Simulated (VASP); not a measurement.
Set up this calculation in VASP 6.6.1, as the native input.

* Task: relaxation of cell and atoms
* Functional: PBE
* Potentials or basis: VASP PAW PBE potentials, release 64 (Dy_3, B), 4f in core
* Cutoff: 500 eV
* k mesh: 6 × 6 × 4
* Occupations: gaussian, width 0.1 eV
* Spin: no spin polarisation
* Dipole correction: no
* Further INCAR settings: ALGO = Normal; EDIFF = 1e-07; IBRION = 2; EDIFFG = -0.04; NSW = 90; ISIF = 3

The structure of Dy2B lies in POSCAR:

```
Dy2B
1.0
    3.2669383800      0.0000000000      0.0000000000
   -1.6334691900      2.8292516300      0.0000000000
    0.0000000000      0.0000000000      6.2140256500
Dy B
2 1
Direct
    0.6666666700      0.3333333300      0.7542250200
    0.3333333300      0.6666666700      0.2457749800
    0.0000000000      0.0000000000      0.0000000000
```

The cell was generated, and may not be a known phase.

These files were run (other wordings do the same):

INCAR

```
ALGO     = Normal         # electronic algorithm
EDIFF    = 1E-7           # SCF threshold, eV
EDIFFG   = -0.04          # ionic threshold
ENCUT    = 500            # plane-wave cutoff, eV
GGA      = PE             # functional
GGA_COMPAT= F            
IBRION   = 2              # ionic algorithm
ISIF     = 3              # what is computed and relaxed
ISMEAR   = 0              # smearing method
LASPH    = T              # aspherical terms in the spheres
LCHARG   = F              # write CHGCAR
LMAXMIX  = 6              # l up to which the mixer works
LREAL    = F              # projectors in reciprocal space
LWAVE    = F              # write WAVECAR
NELM     = 200            # most SCF steps
NELMIN   = 4            
NSW      = 90             # ionic steps
PREC     = Accurate       # precision mode
SIGMA    = 0.1            # smearing width, eV
```

KPOINTS

```
k-points
0
Gamma
  6 6 4
```

Potentials or basis: VASP PAW PBE potentials, release 64 (Dy_3, B), 4f in core.

Launch:

```console
$ cat potpaw_PBE.64/Dy_3/POTCAR potpaw_PBE.64/B/POTCAR > POTCAR
$ mpirun -np 1 vasp_std > vasp.out
```

It gave:

- Relaxed volume: 25.96 Å³/atom
- Relaxed cell: a = 3.739 Å, b = 3.739 Å, c = 6.431 Å, α = 90.00°, β = 90.00°, γ = 120.00°
- Space group after relaxing (to 0.1 Å): P-3m1 (No. 164)
- Energy gained by relaxing: 285.3 meV/atom
- Ionic steps: 15
- Pressure after relaxing: -0.2 GPa
- Largest force after relaxing: 0.027 eV/Å
- Band gap on the k mesh: zero (an odd number of electrons rules out a gap without spin polarisation)

Caveat: the k points lie up to 0.32 Å⁻¹ apart in the final cell, too coarse for converged energies and pressures of a metal; the volume moved by over 15 % at a fixed basis, so the end points are rough; spin-orbit coupling is left out, which moves the levels of the heavy elements; the 4f electrons are frozen in the core, so they carry no moment and show no levels.

Wall time 3 min on 1 thread of Intel Xeon 8259CL (shared host), peak memory 0.19 GiB.
